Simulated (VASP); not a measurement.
A run of VASP 6.6.1 is set up as follows.

INCAR

```
SYSTEM = ScAsS
  PREC = Accurate
  ENCUT = 500
  EDIFF = 1E-6
  ISMEAR = 0
  SIGMA = 0.1
  LREAL = .False.
  LASPH = .True.
  NELM = 200
  ALGO = Normal
  ISIF = 2
  LWAVE = .False.
  LCHARG = .True.
  ISPIN = 2
  MAGMOM = 1 0 0
  LORBIT = 11
  LMAXMIX = 4
  GGA = PE
  LELF = .True.
  LVHAR = .True.
  NBANDS = 22
  GGA_COMPAT = .False.
```

The input KPOINTS:

```
regular mesh
0
Gamma
  6 6 6
  0 0 0
```

The input POSCAR:

```
ScAsS
1.0
    4.4710430595      0.0000000000      0.0000000000
   -2.2355215298      3.8720368710      0.0000000000
    0.0000000000      0.0000000000      3.2700601703
Sc As S
1 1 1
Direct
    0.6666666667      0.3333333333      0.0000000000
    0.0000000000      0.0000000000      0.5000000000
    0.3333333333      0.6666666667      0.5000000000
```

Potentials or basis: VASP PAW PBE potentials, release 64 (Sc_sv, As, S).

The run is started by

```console
$ cat potpaw_PBE.64/Sc_sv/POTCAR potpaw_PBE.64/As/POTCAR potpaw_PBE.64/S/POTCAR > POTCAR
$ mpirun -np 1 vasp_std > vasp.out
```

Predict the net moment.

0.00 μB per cell.

Predict the pressure.

0.0 GPa.

Predict the band gap on the k mesh.

zero (filled and empty bands overlap).

Stress tensor (GPa, compression positive):
```
 0.10  0.00  0.00
 0.00  0.10  0.00
 0.00  0.00 -0.13
```

The PBE single point behind this (3 atoms in its input) needed 66 s of wall time on one MPI rank of Intel Xeon 8481C. The host was shared with other jobs.
